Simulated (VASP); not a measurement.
**TiZn3: vibrations by perturbation theory with LDA**

The system is TiZn3.

```
Ti Zn
1.0
     3.73780    0.00000    0.00000
     0.00000    3.73780    0.00000
     0.00000    0.00000    3.73780
Ti Zn
1 3
Direct
  0.00000 0.00000 0.00000
  0.00000 0.50000 0.50000
  0.50000 0.00000 0.50000
  0.50000 0.50000 0.00000
```

- Program: VASP 6.6.1
- Task: vibrations by perturbation theory
- Functional: LDA
- Potentials or basis: VASP PAW LDA potentials, release 64 (Ti_sv, Zn)
- Cutoff: 520 eV
- k mesh: 12 × 12 × 12
- Occupations: fermi-dirac, width 0.15 eV
- Spin: no spin polarisation
- Dipole correction: no
- Further INCAR settings: ALGO = Normal; EDIFF = 1e-08; NBANDS = 32; IBRION = 8; NSW = 1

```
Highest phonon frequency at Γ : 305 cm⁻¹
```

Phonon frequencies in cm⁻¹ (negative: imaginary):
| q point | frequencies |
| --- | --- |
| (0.000, 0.000, 0.000) | 0 0 0 168 168 168 175 175 175 305 305 305 |

Run time: 46 min on 1 thread of Oxide Virtual Turin-like Processor, with other jobs on the host, peak memory 1 GiB.

Caveat: the cell stands under pressure or tension, which shifts response properties.
